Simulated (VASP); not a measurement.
Write the native input for VASP 6.6.1 that does the following.

```
Task                   : single point
Functional             : PBE
Potentials or basis    : VASP PAW PBE potentials, release 64 (Sr_sv, Sc_sv)
Cutoff                 : 500 eV
k mesh                 : 3 × 3 × 3
Occupations            : gaussian, width 0.2 eV
Spin                   : no spin polarisation
Dipole correction      : no
Further INCAR settings : ALGO = Normal; EDIFF = 1e-06; NBANDS = 34
```

The structure of Sr4Sc lies in POSCAR:

```
Sr4Sc
1.0
    6.4712627192      0.0000000000      0.0000000000
    0.0000000000      6.4712627192      0.0000000000
    0.0000000000      0.0000000000      6.4712627192
Sr Sc
4 1
Direct
    0.5000000000      0.0000000000      0.0000000000
    0.0000000000      0.5000000000      0.0000000000
    0.0000000000      0.0000000000      0.5000000000
    0.5000000000      0.5000000000      0.5000000000
    0.0000000000      0.0000000000      0.0000000000
```

The cell was generated, and may not be a known phase.

One way to write it, as run:

INCAR

```
ALGO     = Normal         # electronic algorithm
EDIFF    = 1E-6           # SCF threshold, eV
ENCUT    = 500            # plane-wave cutoff, eV
GGA      = PE             # functional
GGA_COMPAT= False        
ISIF     = 2              # what is computed and relaxed
ISMEAR   = 0              # smearing method
LASPH    = True           # aspherical terms in the spheres
LCHARG   = False          # write CHGCAR
LREAL    = False          # projectors in reciprocal space
LWAVE    = False          # write WAVECAR
NBANDS   = 34             # bands
NELM     = 120            # most SCF steps
PREC     = Accurate       # precision mode
SIGMA    = 0.2            # smearing width, eV
```

KPOINTS

```
k-points
0
Gamma
  3 3 3
```

Potentials or basis: VASP PAW PBE potentials, release 64 (Sr_sv, Sc_sv).

The run is started by

```console
$ cat potpaw_PBE.64/Sr_sv/POTCAR potpaw_PBE.64/Sc_sv/POTCAR > POTCAR
$ mpirun -np 1 vasp_std > vasp.out
```

It gave:

The pressure is -0.1 GPa. The band gap on the k mesh is zero (an odd number of electrons rules out a gap without spin polarisation).

Wall time 67 s on 1 thread of Intel Xeon 8481C, with other jobs on the host, peak memory 0.32 GiB.
